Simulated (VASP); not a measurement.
# WS2 in VASP: single point with PBEsol+D4

Aim: the single point of WS2 with PBEsol+D4.

Program: VASP 6.6.1. These are calculated values, not measurements. Logs are shortened: lines on timing, memory, paths and dates and some standing lists are left out, and cuts for length are marked.

## Step 1: The cell of the first run

The cell holds a sheet with vacuum, 3 atoms: a = 3.131 Å, b = 3.131 Å, c = 30.080 Å, α = 90.00°, β = 90.00°, γ = 120.00°.

## Step 2: Single point, PBEsol+D4

The input, INCAR:

```
SYSTEM = WS2
PREC = Accurate
ENCUT = 400
EDIFF = 1E-6
ISMEAR = 0
SIGMA = 0.03
LREAL = .False.
LASPH = .True.
NELM = 120
ALGO = Normal
ISIF = 2
LWAVE = .False.
LCHARG = .False.
LDIPOL = .True.
IDIPOL = 3
DIPOL = 0.5 0.5 0.285
GGA = PS
IVDW = 13
NBANDS = 20
GGA_COMPAT = .False.
NELMDL = -8
```

The input, KPOINTS:

```
Automatic mesh
0
Gamma
  12 12 1
  0 0 0
```

The input, POSCAR:

```
WS2
1.0
    3.1307380492      0.0000000000      0.0000000000
   -1.5653690246      2.7112986832      0.0000000000
    0.0000000000      0.0000000000     30.0800000023
S W
2 1
Direct
    0.6666666667      0.3333333333      0.2326980207
    0.6666666667      0.3333333333      0.3371158091
    0.3333333333      0.6666666667      0.2849069149
```

Potentials or basis: VASP PAW PBE potentials, release 64 (S, W_sv).

Launch:

```console
cat potpaw_PBE.64/S/POTCAR potpaw_PBE.64/W_sv/POTCAR > POTCAR
mpirun -np 1 vasp_std > vasp.out
```

OUTCAR:

```text
SYSTEM = WS2
   PREC = Accurate
   ENCUT = 400
   EDIFF = 1E-6
   ISMEAR = 0
   LREAL = .False.
   LASPH = .True.
   NELM = 120
   ISIF = 2
   GGA = PS
   IVDW = 13
   NELMDL = -8

 ion  position               nearest neighbor table
   1  0.667  0.333  0.233-   3 2.39   3 2.39   3 2.39
   2  0.667  0.333  0.337-   3 2.39   3 2.39   3 2.39
   3  0.333  0.667  0.285-   1 2.39   2 2.39   1 2.39   2 2.39   1 2.39   2 2.39

  LATTYP: Found a hexagonal cell.
 ALAT       =     3.1307380492
 C/A-ratio  =     9.6079581011

  Lattice vectors:

 A1 = (   3.1307380492,   0.0000000000,   0.0000000000)
 A2 = (  -1.5653690246,   2.7112986832,   0.0000000000)
 A3 = (   0.0000000000,   0.0000000000,  30.0800000023)

Analysis of symmetry for initial positions (statically):
=====================================================================
 Subroutine PRICEL returns:
 Original cell was already a primitive cell.

 Routine SETGRP: Setting up the symmetry group for a
 hexagonal supercell.

 Subroutine GETGRP returns: Found 12 space group operations
 (whereof  6 operations were pure point group operations)
 out of a pool of 24 trial point group operations.

The static configuration has the point symmetry C_3v.
 The point group associated with its full space group is D_3h.

Analysis of symmetry for dynamics (positions and initial velocities):
=====================================================================
 Subroutine PRICEL returns:
 Original cell was already a primitive cell.

 Routine SETGRP: Setting up the symmetry group for a
 hexagonal supercell.

 Subroutine GETGRP returns: Found 12 space group operations
 (whereof  6 operations were pure point group operations)
 out of a pool of 24 trial point group operations.

The dynamic configuration has the point symmetry C_3v.
 The point group associated with its full space group is D_3h.

 Subroutine INISYM returns: Found 12 space group operations
 (whereof  6 operations are pure point group operations),
 and found     1 'primitive' translations

----------------------------------------------------------------------------------------

                                     Primitive cell

  volume of cell :     255.3300

  direct lattice vectors                    reciprocal lattice vectors
     3.130738049  0.000000000  0.000000000     0.319413501  0.184413471  0.000000000
    -1.565369025  2.711298683  0.000000000     0.000000000  0.368826941  0.000000000
     0.000000000  0.000000000 30.080000002     0.000000000  0.000000000  0.033244681

  length of vectors
     3.130738049  3.130738049 30.080000002     0.368826941  0.368826941  0.033244681

  position of ions in fractional coordinates (direct lattice)
     0.666666667  0.333333333  0.232698021
     0.666666667  0.333333333  0.337115809
     0.333333333  0.666666667  0.284906915

  ion indices of the primitive-cell ions
   primitive index   ion index
                 1           1
                 2           2
                 3           3

----------------------------------------------------------------------------------------

 KPOINTS: Automatic mesh

Automatic generation of k-mesh.
 Grid dimensions read from file:
 generate k-points for:   12   12    1

 Generating k-lattice:

  Cartesian coordinates                     Fractional coordinates (reciprocal lattice)
     0.026617792  0.015367789  0.000000000     0.083333333 -0.000000000  0.000000000
     0.000000000  0.030735578  0.000000000     0.000000000  0.083333333  0.000000000
     0.000000000  0.000000000  0.033244681     0.000000000  0.000000000  1.000000000

  Length of vectors
     0.030735578  0.030735578  0.033244681

  Shift w.r.t. Gamma in fractional coordinates (k-lattice)
     0.000000000  0.000000000  0.000000000

 Subroutine IBZKPT returns following result:
 ===========================================

 Found     19 irreducible k-points:

 Following reciprocal coordinates:
            Coordinates               Weight
  0.000000  0.000000  0.000000      1.000000
  0.083333  0.000000  0.000000      6.000000
  0.166667 -0.000000  0.000000      6.000000
  0.250000  0.000000  0.000000      6.000000
  0.333333  0.000000  0.000000      6.000000
  0.416667  0.000000  0.000000      6.000000
[... 11 lines left out ...]
  0.333333  0.250000  0.000000     12.000000
  0.333333  0.333333  0.000000      2.000000
   k-points           NKPTS =     19   k-points in BZ     NKDIM =     19   number of bands    NBANDS=     20
   number of dos      NEDOS =    301   number of ions     NIONS =      3
   total plane-waves  NPLWV =  78400
   dimension x,y,z NGX =    20 NGY =   20 NGZ =  196
   dimension x,y,z NGXF=    40 NGYF=   40 NGZF=  392
   ions per type =               2   1
   NGX,Y,Z   is equivalent  to a cutoff of  10.62, 10.62, 10.83 a.u.
   NGXF,Y,Z  is equivalent  to a cutoff of  21.24, 21.24, 21.67 a.u.
 SYSTEM =  WS2
   PREC   = accura    normal or accurate (medium, high low for compatibility)
   ISTART =      0    job   : 0-new  1-cont  2-samecut
   ICHARG =      2    charge: 1-file 2-atom 10-const
   ISPIN  =      1    spin polarized calculation?
   LNONCOLLINEAR =      F non collinear calculations
   LSORBIT =      F    spin-orbit coupling
   LASPH  =      T    aspherical Exc in radial PAW
   ENCUT  =  400.0 eV  29.40 Ry    5.42 a.u.   5.11  5.11 49.05*2*pi/ulx,y,z
   NELM   =    120;   NELMIN=  2; NELMDL= -8     # of ELM steps
   EDIFF  = 0.1E-05   stopping-criterion for ELM
   LREAL  =      F    real-space projection
   EDIFFG = 0.1E-04   stopping-criterion for IOM
   NSW    =      0    number of steps for IOM
   IBRION =     -1    ionic relax: 0-MD 1-quasi-New 2-CG
   NFREE  =      0    steps in history (QN), initial steepest desc. (CG)
   ISIF   =      2    stress and relaxation
   ISYM   =      2    0-nonsym 1-usesym 2-fastsym
   POTIM  = 0.5000    time-step for ionic-motion
   TEBEG  =    0.0;   TEEND  =   0.0 temperature during run
   PSTRESS=    0.0 pullay stress
   NELECT =      26.0000    total number of electrons
   NUPDOWN=      -1.0000    fix difference up-down
   EMIN   =  10.00;   EMAX   =-10.00  energy-range for DOS
   EFERMI =   0.00;   METHOD = LEGACY
   ISMEAR =     0;   SIGMA  =   0.03  broadening in eV -4-tet -1-fermi 0-gaus
   EFERMI_NEDOS =   21; number of points for ismear=-14 and -15
   IALGO  =     38    algorithm
   IMIX   =      4    mixing-type and parameters
     AMIX     =   0.40;   BMIX     =  1.00
     AMIX_MAG =   1.60;   BMIX_MAG =  1.00
  volume/ion in A,a.u.               =      85.11       574.35
  Fermi-wavevector in a.u.,A,eV,Ry     =   0.764479  1.444655  7.951618  0.584427
  Thomas-Fermi vector in A             =   1.864389
   LORBIT       =      0    0 simple, 1 ext, 2 COOP (PROOUT), +10 PAW based schemes
   GGA     = PS    functional components
   LHFCALC =     F    Hartree Fock is set to
   AEXX    =    0.0000 exact exchange contribution
   IVDW    =    13    specifies the selected vdW correction
   LEPSILON=     F    determine dielectric tensor
   LRPA    =     F    only Hartree local field effects (RPA)
 non-spin polarized calculation
 Gauss-broadening in eV      SIGMA  =   0.03
  energy-cutoff  :      400.00
  volume of cell :      255.33
 maximum number of plane-waves:      4669
   NGX = 11   NGY = 11   NGZ = 99

 dipolmoment           0.000000      0.000000     -0.000027 electrons x Angstroem

 number of electron      26.0000004 magnetization

 dipolmoment           0.000000      0.000000      0.000005 electrons x Angstroem

 Free energy of the ion-electron system (eV)
  ---------------------------------------------------
  ext. energy  EPLUGINS =         0.00000000
  ---------------------------------------------------
  free energy    TOTEN  =       -25.24462702 eV

  energy without entropy =      -25.24462702  energy(sigma->0) =      -25.24462702

 E-fermi :  -2.9115     XC(G=0):  -2.6307

 val. band max:       -3.0970743704   @ k =   0.3333   0.3333   0.0000
 cond. band min:      -1.0950798312   @ k =   0.1667   0.1667   0.0000
 fundamental gap:      2.0019945393
 Fermi energy:        -2.9114848719

 k-point     1 :       0.0000    0.0000    0.0000
  band No.  band energies     occupation
      1     -76.9842      2.00000
      2     -41.2751      2.00000
      3     -41.0624      2.00000
      4     -41.0624      2.00000
      5     -18.0436      2.00000
      6     -16.3487      2.00000
[... 12 lines left out ...]
     19       2.2890      0.00000
     20       2.5665      0.00000

 k-point     2 :       0.0833    0.0000    0.0000
  band No.  band energies     occupation
      1     -76.9827      2.00000
      2     -41.2701      2.00000
      3     -41.0899      2.00000
      4     -41.0687      2.00000
      5     -17.9202      2.00000
      6     -16.3027      2.00000
[... 12 lines left out ...]
     19       2.4319      0.00000
     20       2.7778      0.00000

 k-point     3 :       0.1667   -0.0000    0.0000
  band No.  band energies     occupation
      1     -76.9788      2.00000
      2     -41.2565      2.00000
      3     -41.1645      2.00000
      4     -41.0860      2.00000
      5     -17.5681      2.00000
      6     -16.1719      2.00000
[... 12 lines left out ...]
     19       2.8480      0.00000
     20       3.2213      0.00000

 k-point     4 :       0.2500    0.0000    0.0000
  band No.  band energies     occupation
      1     -76.9734      2.00000
      2     -41.2649      2.00000
      3     -41.2378      2.00000
      4     -41.1096      2.00000
      5     -17.0430      2.00000
      6     -15.9789      2.00000
[... 12 lines left out ...]
     19       3.4915      0.00000
     20       3.9099      0.00000

 k-point     5 :       0.3333    0.0000    0.0000
  band No.  band energies     occupation
      1     -76.9681      2.00000
      2     -41.3637      2.00000
      3     -41.2190      2.00000
      4     -41.1330      2.00000
      5     -16.4437      2.00000
      6     -15.7653      2.00000
[... 12 lines left out ...]
     19       4.1543      0.00000
     20       4.3605      0.00000

 k-point     6 :       0.4167    0.0000    0.0000
  band No.  band energies     occupation
      1     -76.9642      2.00000
      2     -41.4349      2.00000
      3     -41.2052      2.00000
      4     -41.1501      2.00000
      5     -15.9311      2.00000
      6     -15.5922      2.00000
[... 12 lines left out ...]
     19       4.4152      0.00000
     20       4.6307      0.00000

 k-point     7 :       0.5000    0.0000    0.0000
  band No.  band energies     occupation
      1     -76.9627      2.00000
      2     -41.4608      2.00000
      3     -41.2001      2.00000
      4     -41.1563      2.00000
      5     -15.7199      2.00000
      6     -15.5245      2.00000
[... 12 lines left out ...]
     19       4.5326      0.00000
     20       4.8613      0.00000
[... 162 lines left out ...]
 k-point    15 :       0.3333    0.1667    0.0000
  band No.  band energies     occupation
      1     -76.9627      2.00000
      2     -41.4112      2.00000
      3     -41.2082      2.00000
      4     -41.2002      2.00000
      5     -15.7471      2.00000
      6     -15.5019      2.00000
[... 12 lines left out ...]
     19       5.2389      0.00000
     20       5.4382      0.00000

 k-point    16 :       0.4167    0.1667    0.0000
  band No.  band energies     occupation
      1     -76.9615      2.00000
      2     -41.4284      2.00000
      3     -41.2191      2.00000
      4     -41.1958      2.00000
      5     -15.5607      2.00000
      6     -15.4361      2.00000
[... 12 lines left out ...]
     19       5.6333      0.00000
     20       6.2034      0.00000

 k-point    17 :       0.2500    0.2500    0.0000
  band No.  band energies     occupation
      1     -76.9627      2.00000
      2     -41.3876      2.00000
      3     -41.2325      2.00000
      4     -41.2002      2.00000
      5     -15.7559      2.00000
      6     -15.4944      2.00000
[... 12 lines left out ...]
     19       5.0350      0.00000
     20       5.4690      0.00000

 k-point    18 :       0.3333    0.2500    0.0000
  band No.  band energies     occupation
      1     -76.9608      2.00000
      2     -41.3922      2.00000
      3     -41.2727      2.00000
      4     -41.1933      2.00000
      5     -15.4686      2.00000
      6     -15.3815      2.00000
[... 12 lines left out ...]
     19       4.7645      0.00000
     20       6.1023      0.00000

 k-point    19 :       0.3333    0.3333    0.0000
  band No.  band energies     occupation
      1     -76.9600      2.00000
      2     -41.3603      2.00000
      3     -41.3214      2.00000
      4     -41.1908      2.00000
      5     -15.3638      2.00000
      6     -15.3331      2.00000
[... 12 lines left out ...]
     19       4.1461      0.00000
     20       6.2825      0.00000

------------------------ aborting loop because EDIFF is reached ----------------------------------------

 vacuum level on the upper side and lower side of the slab       (xc-potential included)        -0.007        -0.007

  DFT-D4 for vdW energy calculation

  Edisp (eV):   -0.52481

  FORCE on cell =-STRESS in cart. coord.  units (eV):
  Direction    XX          YY          ZZ          XY          YZ          ZX
  --------------------------------------------------------------------------------------
  -------------------------------------------------------------------------------------
  Total       0.03401     0.03401     0.03554     0.00000     0.00000     0.00000
  in kB       0.21343     0.21343     0.22304     0.00000     0.00000     0.00000
  external pressure =        0.22 kB  Pullay stress =        0.00 kB

 VOLUME and BASIS-vectors are now :
 -----------------------------------------------------------------------------
  energy-cutoff  :      400.00
  volume of cell :      255.33
      direct lattice vectors                 reciprocal lattice vectors
     3.130738049  0.000000000  0.000000000     0.319413501  0.184413471  0.000000000
    -1.565369025  2.711298683  0.000000000     0.000000000  0.368826941  0.000000000
     0.000000000  0.000000000 30.080000002     0.000000000  0.000000000  0.033244681

 POSITION                                       TOTAL-FORCE (eV/Angst)
 -----------------------------------------------------------------------------------
      1.56537      0.90377      6.99956         0.000000      0.000000     -0.016782
      1.56537      0.90377     10.14044         0.000000      0.000000      0.016782
     -0.00000      1.80753      8.57000        -0.000000     -0.000000     -0.000000
 -----------------------------------------------------------------------------------
    total drift:                                0.000001     -0.000000      0.000237

  FREE ENERGIE OF THE ION-ELECTRON SYSTEM (eV)
  ---------------------------------------------------
  free  energy   TOTEN  =       -25.7694355777 eV

  energy  without entropy=      -25.7694355777  energy(sigma->0) =      -25.76943558

 vacuum level on the upper side and lower side of the slab         2.583         2.583
```

It took 94 s on 1 thread of Intel Xeon 8481C, shared host; peak memory 0.28 GiB.

What came out:

```yaml
Free_energy: -25.7694 eV
Largest_force: 0.017 eV/Å
Band_gap_on_the_k_mesh: 2.00 eV (least direct gap 2.01 eV)
Dispersion_energy_per_atom: -0.175 eV
```

Forces on the atoms (eV/Å):
```
S    0.000  0.000 -0.017
S    0.000  0.000  0.017
W    0.000  0.000  0.000
```

Caveat: the PAW data sets were made with another functional, which shifts forces and pressure a little; spin-orbit coupling is left out, which moves the levels of the heavy elements.
